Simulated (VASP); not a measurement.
Wanted: the native input for a VASP 6.6.1 run.

```
Task                   : single point
Functional             : PBE
Potentials or basis    : VASP PAW PBE potentials, release 64 (B, N)
Cutoff                 : 600 eV
k mesh                 : 12 × 12 × 4
Occupations            : gaussian, width 0.02 eV
Spin                   : no spin polarisation
Dipole correction      : no
Further INCAR settings : ALGO = Normal; EDIFF = 1e-06; NBANDS = 16
```

The structure of BN lies in POSCAR:

```
BN
1.0
    2.5119065324      0.0000000000      0.0000000000
   -1.2559532662      2.1753748690      0.0000000000
    0.0000000000      0.0000000000      8.2225928259
B N
2 2
Direct
    0.3333333333      0.6666666667      0.2500000000
    0.6666666667      0.3333333333      0.7500000000
    0.3333333333      0.6666666667      0.7500000000
    0.6666666667      0.3333333333      0.2500000000
```

These files were run (other wordings do the same):

INCAR

```
PREC = Accurate ; ENCUT = 600
EDIFF = 1E-6 ; ISMEAR = 0
SIGMA = 0.02 ; LREAL = False
LASPH = True ; NELM = 120
ALGO = Normal ; ISIF = 2
LWAVE = False ; LCHARG = True
GGA = PE ; LELF = True
LVHAR = True ; NBANDS = 16
GGA_COMPAT = False
```

KPOINTS

```
Automatic mesh
0
Gamma
  12 12 4
```

Potentials or basis: VASP PAW PBE potentials, release 64 (B, N).

The run is started by

```sh
$ cat potpaw_PBE.64/B/POTCAR potpaw_PBE.64/N/POTCAR > POTCAR
$ mpirun -np 1 vasp_std > vasp.out
```

It gave:

The pressure is 0.0 GPa. The band gap on the k mesh is 4.43 eV (least direct gap 4.66 eV).

Caveat: this functional lacks dispersion, which binds layers or chains, so the pressure and a relaxed spacing across them are unreliable.

It took 39 s on 1 thread of Intel Xeon 8481C, on a shared host, peak memory 0.19 GiB.
